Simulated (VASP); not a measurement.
# V (P6_3/mmc) in VASP: single point with PBE

Aim: the single point of V with PBE.

Program: VASP 6.6.1. These are calculated values, not measurements. Logs are shortened: lines on timing, memory, paths and dates and some standing lists are left out, and cuts for length are marked.

**1. The cell of the first run**

It takes space group P6_3/mmc (No. 194, hexagonal). The conventional cell has a = 2.610 Å, b = 2.610 Å, c = 4.689 Å, α = 90.00°, β = 90.00°, γ = 120.00°. Within 3.4 Å of V (site symmetry -6m2) lie 12 V at 2.61 to 2.79 Å.

This isn't the form of V at room conditions, which is bcc.

**2. Single point, PBE, collinear spin, ferromagnetic start**

The input, INCAR:

```
SYSTEM = V
  ALGO = Normal
  EDIFF = 1E-6
  ENCUT = 500
  GGA = PE
  GGA_COMPAT = .FALSE.
  ISIF = 2
  ISMEAR = 0
  ISPIN = 2
  LASPH = .TRUE.
  LCHARG = .FALSE.
  LMAXMIX = 4
  LORBIT = 11
  LREAL = .FALSE.
  LWAVE = .FALSE.
  MAGMOM = 0.5 0.5
  NBANDS = 24
  NELM = 200
  PREC = Accurate
  SIGMA = 0.05
```

The input, KPOINTS:

```
k-points
0
G
  18 18 10
  0 0 0
```

The input, POSCAR:

```
V
1.0
    2.6099316004      0.0000000000      0.0000000000
   -1.3049658002      2.2602670681      0.0000000000
    0.0000000000      0.0000000000      4.6887090564
V
2
Direct
    0.3333333333      0.6666666667      0.7500000000
    0.6666666667      0.3333333333      0.2500000000
```

Potentials or basis: VASP PAW PBE potentials, release 64 (V_sv).

The run is started by

```bash
cat potpaw_PBE.64/V_sv/POTCAR > POTCAR
mpirun -np 1 vasp_std > vasp.out
```

OUTCAR:

```text
SYSTEM = V
   EDIFF = 1E-6
   ENCUT = 500
   GGA = PE
   ISIF = 2
   ISMEAR = 0
   ISPIN = 2
   LASPH = .TRUE.
   LORBIT = 11
   LREAL = .FALSE.
   NELM = 200
   PREC = Accurate

 ion  position               nearest neighbor table
   1  0.333  0.667  0.750-   2 2.79   2 2.79   2 2.79   2 2.79   2 2.79   2 2.79
   2  0.667  0.333  0.250-   1 2.79   1 2.79   1 2.79   1 2.79   1 2.79   1 2.79

  LATTYP: Found a hexagonal cell.
 ALAT       =     2.6099316004
 C/A-ratio  =     1.7964873316

  Lattice vectors:

 A1 = (   2.6099316004,   0.0000000000,   0.0000000000)
 A2 = (  -1.3049658002,   2.2602670681,   0.0000000000)
 A3 = (   0.0000000000,   0.0000000000,   4.6887090564)

Analysis of symmetry for initial positions (statically):
=====================================================================
 Subroutine PRICEL returns:
 Original cell was already a primitive cell.

 Routine SETGRP: Setting up the symmetry group for a
 hexagonal supercell.

 Subroutine GETGRP returns: Found 24 space group operations
 (whereof 12 operations were pure point group operations)
 out of a pool of 24 trial point group operations.

The static configuration has the point symmetry D_3d.
 The point group associated with its full space group is D_6h.

Analysis of symmetry for dynamics (positions and initial velocities):
=====================================================================
 Subroutine PRICEL returns:
 Original cell was already a primitive cell.

 Routine SETGRP: Setting up the symmetry group for a
 hexagonal supercell.

 Subroutine GETGRP returns: Found 24 space group operations
 (whereof 12 operations were pure point group operations)
 out of a pool of 24 trial point group operations.

The dynamic configuration has the point symmetry D_3d.
 The point group associated with its full space group is D_6h.

Analysis of structural, dynamic, and magnetic symmetry:
=====================================================================
 Subroutine PRICEL returns:
 Original cell was already a primitive cell.

 Routine SETGRP: Setting up the symmetry group for a
 hexagonal supercell.

 Subroutine GETGRP returns: Found 24 space group operations
 (whereof 12 operations were pure point group operations)
 out of a pool of 24 trial point group operations.

The overall configuration has the point symmetry D_3d.
 The point group associated with its full space group is D_6h.

 Subroutine INISYM returns: Found 24 space group operations
 (whereof 12 operations are pure point group operations),
 and found     1 'primitive' translations

----------------------------------------------------------------------------------------

                                     Primitive cell

  volume of cell :      27.6594

  direct lattice vectors                    reciprocal lattice vectors
     2.609931600  0.000000000  0.000000000     0.383151804  0.221212797  0.000000000
    -1.304965800  2.260267068  0.000000000     0.000000000  0.442425594  0.000000000
     0.000000000  0.000000000  4.688709056     0.000000000  0.000000000  0.213278322

  length of vectors
     2.609931600  2.609931600  4.688709056     0.442425594  0.442425594  0.213278322

  position of ions in fractional coordinates (direct lattice)
     0.333333333  0.666666667  0.750000000
     0.666666667  0.333333333  0.250000000

  ion indices of the primitive-cell ions
   primitive index   ion index
                 1           1
                 2           2

----------------------------------------------------------------------------------------

 KPOINTS: k-points

Automatic generation of k-mesh.
 Grid dimensions read from file:
 generate k-points for:   18   18   10

 Generating k-lattice:

  Cartesian coordinates                     Fractional coordinates (reciprocal lattice)
     0.021286211  0.012289600  0.000000000     0.055555556 -0.000000000  0.000000000
     0.000000000  0.024579200  0.000000000     0.000000000  0.055555556  0.000000000
     0.000000000  0.000000000  0.021327832     0.000000000  0.000000000  0.100000000

  Length of vectors
     0.024579200  0.024579200  0.021327832

  Shift w.r.t. Gamma in fractional coordinates (k-lattice)
     0.000000000  0.000000000  0.000000000

 Subroutine IBZKPT returns following result:
 ===========================================

 Found    222 irreducible k-points:

 Following reciprocal coordinates:
            Coordinates               Weight
  0.000000  0.000000  0.000000      1.000000
  0.055556  0.000000  0.000000      6.000000
  0.111111  0.000000  0.000000      6.000000
  0.166667 -0.000000  0.000000      6.000000
  0.222222 -0.000000  0.000000      6.000000
  0.277778  0.000000  0.000000      6.000000
[... 16 lines left out ...]
  0.333333  0.111111  0.000000     12.000000
  0.388889  0.111111  0.000000     12.000000
 [... further k-points ...]
   k-points           NKPTS =    222   k-points in BZ     NKDIM =    222   number of bands    NBANDS=     24
   number of dos      NEDOS =    301   number of ions     NIONS =      2
   total plane-waves  NPLWV =  14400
   dimension x,y,z NGX =    20 NGY =   20 NGZ =   36
   dimension x,y,z NGXF=    40 NGYF=   40 NGZF=   72
   ions per type =               2
   NGX,Y,Z   is equivalent  to a cutoff of  12.74, 12.74, 12.76 a.u.
   NGXF,Y,Z  is equivalent  to a cutoff of  25.48, 25.48, 25.53 a.u.
 SYSTEM =  V
   PREC   = accura    normal or accurate (medium, high low for compatibility)
   ISTART =      0    job   : 0-new  1-cont  2-samecut
   ICHARG =      2    charge: 1-file 2-atom 10-const
   ISPIN  =      2    spin polarized calculation?
   LNONCOLLINEAR =      F non collinear calculations
   LSORBIT =      F    spin-orbit coupling
   LASPH  =      T    aspherical Exc in radial PAW
   ENCUT  =  500.0 eV  36.75 Ry    6.06 a.u.   4.76  4.76  8.55*2*pi/ulx,y,z
   NELM   =    200;   NELMIN=  2; NELMDL= -5     # of ELM steps
   EDIFF  = 0.1E-05   stopping-criterion for ELM
   LREAL  =      F    real-space projection
   EDIFFG = 0.1E-04   stopping-criterion for IOM
   NSW    =      0    number of steps for IOM
   IBRION =     -1    ionic relax: 0-MD 1-quasi-New 2-CG
   NFREE  =      0    steps in history (QN), initial steepest desc. (CG)
   ISIF   =      2    stress and relaxation
   ISYM   =      2    0-nonsym 1-usesym 2-fastsym
   POTIM  = 0.5000    time-step for ionic-motion
   TEBEG  =    0.0;   TEEND  =   0.0 temperature during run
   PSTRESS=    0.0 pullay stress
   NELECT =      26.0000    total number of electrons
   NUPDOWN=      -1.0000    fix difference up-down
   EMIN   =  10.00;   EMAX   =-10.00  energy-range for DOS
   EFERMI =   0.00;   METHOD = LEGACY
   ISMEAR =     0;   SIGMA  =   0.05  broadening in eV -4-tet -1-fermi 0-gaus
   EFERMI_NEDOS =   21; number of points for ismear=-14 and -15
   IALGO  =     38    algorithm
   IMIX   =      4    mixing-type and parameters
     AMIX     =   0.40;   BMIX     =  1.00
     AMIX_MAG =   1.60;   BMIX_MAG =  1.00
  volume/ion in A,a.u.               =      13.83        93.33
  Fermi-wavevector in a.u.,A,eV,Ry     =   1.603683  3.030522 34.991457  2.571800
  Thomas-Fermi vector in A             =   2.700307
   LORBIT       =     11    0 simple, 1 ext, 2 COOP (PROOUT), +10 PAW based schemes
   GGA     = PE    functional components
   LHFCALC =     F    Hartree Fock is set to
   AEXX    =    0.0000 exact exchange contribution
   IVDW    =     0    specifies the selected vdW correction
   LEPSILON=     F    determine dielectric tensor
   LRPA    =     F    only Hartree local field effects (RPA)
 spin polarized calculation
 Gauss-broadening in eV      SIGMA  =   0.05
  energy-cutoff  :      500.00
  volume of cell :       27.66
 maximum number of plane-waves:       716
 NGX is ok and might be reduce to    20

 number of electron      26.0000013 magnetization       0.0005007

 Free energy of the ion-electron system (eV)
  ---------------------------------------------------
  ext. energy  EPLUGINS =         0.00000000
  ---------------------------------------------------
  free energy    TOTEN  =       -17.48055759 eV

  energy without entropy =      -17.47603418  energy(sigma->0) =      -17.47829588

 E-fermi :   9.7414     XC(G=0): -12.7461

 val. band max:        9.7386323167   @ k =   0.2222   0.1667   0.1000
 cond. band min:       9.7417238260   @ k =   0.1667  -0.0000   0.0000
 fundamental gap:      0.0030915093
 Fermi energy:         9.7413803732

 spin component 1

 k-point     1 :       0.0000    0.0000    0.0000
  band No.  band energies     occupation
      1     -54.2930      1.00000
      2     -54.1803      1.00000
      3     -28.3988      1.00000
      4     -27.7436      1.00000
      5     -27.6345      1.00000
      6     -27.6345      1.00000
[... 16 lines left out ...]
     23      27.8254      0.00000
     24      30.1092      0.00000

 k-point     2 :       0.0556    0.0000    0.0000
  band No.  band energies     occupation
      1     -54.2875      1.00000
      2     -54.1764      1.00000
      3     -28.3904      1.00000
      4     -27.7442      1.00000
      5     -27.6602      1.00000
      6     -27.6414      1.00000
[... 16 lines left out ...]
     23      27.7999      0.00000
     24      30.0189      0.00000

 k-point     3 :       0.1111    0.0000    0.0000
  band No.  band energies     occupation
      1     -54.2717      1.00000
      2     -54.1650      1.00000
      3     -28.3657      1.00000
      4     -27.7463      1.00000
      5     -27.7345      1.00000
      6     -27.6747      1.00000
[... 16 lines left out ...]
     23      28.1508      0.00000
     24      29.6112      0.00000
[... 514 lines left out ...]
 k-point    23 :       0.3333    0.1111    0.0000
  band No.  band energies     occupation
      1     -54.1153      1.00000
      2     -54.0678      1.00000
      3     -28.3634      1.00000
      4     -28.2845      1.00000
      5     -28.0879      1.00000
      6     -27.8792      1.00000
[... 16 lines left out ...]
     23      23.6290      0.00000
     24      24.1583      0.00000

 k-point    24 :       0.3889    0.1111    0.0000
  band No.  band energies     occupation
      1     -54.0967      1.00000
      2     -54.0603      1.00000
      3     -28.4282      1.00000
      4     -28.3399      1.00000
      5     -28.0449      1.00000
      6     -27.9039      1.00000
[... 16 lines left out ...]
     23      23.1389      0.00000
     24      23.1662      0.00000

 [... further k-points ...]

 spin component 2

 k-point     1 :       0.0000    0.0000    0.0000
  band No.  band energies     occupation
      1     -54.2928      1.00000
      2     -54.1801      1.00000
      3     -28.3986      1.00000
      4     -27.7434      1.00000
      5     -27.6344      1.00000
      6     -27.6344      1.00000
[... 16 lines left out ...]
     23      27.8255      0.00000
     24      30.1093      0.00000

 k-point     2 :       0.0556    0.0000    0.0000
  band No.  band energies     occupation
      1     -54.2874      1.00000
      2     -54.1762      1.00000
      3     -28.3902      1.00000
      4     -27.7440      1.00000
      5     -27.6600      1.00000
      6     -27.6412      1.00000
[... 16 lines left out ...]
     23      27.8001      0.00000
     24      30.0190      0.00000

 k-point     3 :       0.1111    0.0000    0.0000
  band No.  band energies     occupation
      1     -54.2715      1.00000
      2     -54.1649      1.00000
      3     -28.3656      1.00000
      4     -27.7461      1.00000
      5     -27.7343      1.00000
      6     -27.6745      1.00000
[... 16 lines left out ...]
     23      28.1510      0.00000
     24      29.6114      0.00000
[... 514 lines left out ...]
 k-point    23 :       0.3333    0.1111    0.0000
  band No.  band energies     occupation
      1     -54.1152      1.00000
      2     -54.0676      1.00000
      3     -28.3632      1.00000
      4     -28.2843      1.00000
      5     -28.0877      1.00000
      6     -27.8791      1.00000
[... 16 lines left out ...]
     23      23.6292      0.00000
     24      24.1584      0.00000

 k-point    24 :       0.3889    0.1111    0.0000
  band No.  band energies     occupation
      1     -54.0965      1.00000
      2     -54.0601      1.00000
      3     -28.4281      1.00000
      4     -28.3397      1.00000
      5     -28.0447      1.00000
      6     -27.9037      1.00000
[... 16 lines left out ...]
     23      23.1390      0.00000
     24      23.1664      0.00000

 [... further k-points ...]

------------------------ aborting loop because EDIFF is reached ----------------------------------------

  FORCE on cell =-STRESS in cart. coord.  units (eV):
  Direction    XX          YY          ZZ          XY          YZ          ZX
  --------------------------------------------------------------------------------------
  -------------------------------------------------------------------------------------
  Total        0.0243922      0.0243922      0.0179039      0.0000000     -0.0000000      0.0000000
  in kB        1.4129279      1.4129279      1.0370908      0.0000000     -0.0000000      0.0000000
  external PRESSURE =       1.2876489 kB  Pullay stress =       0.0000000 kB

 VOLUME and BASIS-vectors are now :
 -----------------------------------------------------------------------------
  energy-cutoff  :      500.00
  volume of cell :       27.66
      direct lattice vectors                 reciprocal lattice vectors
     2.609931600  0.000000000  0.000000000     0.383151804  0.221212797  0.000000000
    -1.304965800  2.260267068  0.000000000     0.000000000  0.442425594  0.000000000
     0.000000000  0.000000000  4.688709056     0.000000000  0.000000000  0.213278322

 POSITION                                       TOTAL-FORCE (eV/Angst)
 -----------------------------------------------------------------------------------
     -0.00000      1.50684      3.51653        -0.000000     -0.000000      0.000000
      1.30497      0.75342      1.17218         0.000000      0.000000      0.000000
 -----------------------------------------------------------------------------------
    total drift:                               -0.000000      0.000000     -0.000000

  FREE ENERGIE OF THE ION-ELECTRON SYSTEM (eV)
  ---------------------------------------------------
  free  energy   TOTEN  =       -17.4805575901 eV

  energy  without entropy=      -17.4760341777  energy(sigma->0) =      -17.47829588

 total charge

# of ion       s       p       d       tot
------------------------------------------
    1        2.344   6.211   3.074  11.629
    2        2.344   6.211   3.074  11.629
--------------------------------------------------
tot          4.687  12.423   6.147  23.257

 magnetization (x)

# of ion       s       p       d       tot
------------------------------------------
    1        0.000   0.000   0.000   0.000
    2        0.000   0.000   0.000   0.000
--------------------------------------------------
tot          0.000   0.000   0.000   0.000
```

It took 6.6 min on 1 thread of Oxide Virtual Turin-like, shared host; peak memory 0.25 GiB.

What came out:

```
Free energy                                           : -17.4806 eV
Pressure                                              : 0.1 GPa
Band gap on the k mesh                                : zero (filled and empty bands overlap)
Net moment                                            : 0.00 μB per cell
Valence electrons inside the program's atomic spheres : V 11.63
```
